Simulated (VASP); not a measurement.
Sb:

```xyz
2
Lattice="0.0000 3.3231 3.3231 3.3231 0.0000 3.3231 3.3231 3.3231 0.0000" Properties=species:S:1:pos:R:3 pbc="T T T"
Sb    0.8308    0.8308    0.8308
Sb    5.8154    5.8154    5.8154
```

This isn't the form of Sb at room conditions, which is rhombohedral.

```yaml
Program: VASP 6.6.1
Task: relaxation of cell and atoms
Functional: LDA
Potentials_or_basis: VASP PAW LDA potentials, release 64 (Sb)
Cutoff: 500 eV
k_mesh: 8 × 8 × 8
Occupations: fermi-dirac, width 0.1 eV
Spin: no spin polarisation
```

At the start: pressure 3.6 GPa; volume 36.70 Å³/atom.

How do energy, volume and symmetry change on relaxing?

Over 3 steps the energy falls by 33.6 meV/atom and the volume is 39.86 Å³/atom (+8.6 %); space group Fd-3m (No. 227, to 0.1 Å) before and after.

The path:
```csv
step,energy change (eV),largest force (eV/Å),pressure (GPa),volume (Å³)
1,0.0000,0.0000,3.64,73.39
2,-0.0558,0.0000,-1.23,82.61
3,-0.0672,0.0000,0.01,79.72
```

Final structure:
```
Sb
1.0
     0.00000    3.41595    3.41595
     3.41595    0.00000    3.41595
     3.41595    3.41595    0.00000
Sb
2
Direct
  0.12500 0.12500 0.12500
  0.87500 0.87500 0.87500
```

Timing: the LDA cell relaxation behind this (2 atoms in its input) took 51 s (wall time) on one MPI rank of AMD EPYC (Zen 4). The command was `mpirun -np 1 vasp_std > vasp.out`. The host was shared with other jobs.
